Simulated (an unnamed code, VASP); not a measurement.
Two plane-wave programs on Te

```
Te
1.0
     4.53034    0.00000    0.00000
    -2.26517    3.92339    0.00000
     0.00000    0.00000    5.95567
Te
3
Direct
  0.26650 0.00000 0.83333
  0.00000 0.26650 0.16667
  0.73350 0.73350 0.50000
```

Alike in both runs: functional PBE; k mesh 6 × 6 × 4; occupations gaussian, width 0.05 eV; no spin polarisation.

The unnamed code relaxed the structure, and its values are those at the end. VASP's run is a single point on that final structure, the one shown.

|  | VASP | unnamed code |
| --- | --- | --- |
| version | VASP 6.6.1 | unnamed code |
| potentials or method | VASP PAW PBE potentials, release 64 (Te) | scalar-relativistic, plane waves, PAW |
| plane-wave cutoff (eV) | 520 | 420 |
| valence electrons in the cell | 18 | 48 |

The unnamed code gave:

| Item | Value |
| --- | --- |
| gap on the k mesh at the Fermi level (eV) | 0.25 |
| least direct gap on the mesh (eV) | 0.25 |
| pressure (GPa) | 0.0 |
| rms of the force components (eV/Å) | 0.006 |

What did VASP give for the same quantities?

gap on the k mesh at the Fermi level (eV): 0.23; least direct gap on the mesh (eV): 0.23; pressure (GPa): 0.0; rms of the force components (eV/Å): 0.012.

VASP's potentials hold 18 valence electrons a cell and the unnamed code's 48, so a difference there can come from the potentials and not from the codes.

Neither program's run includes spin-orbit coupling.
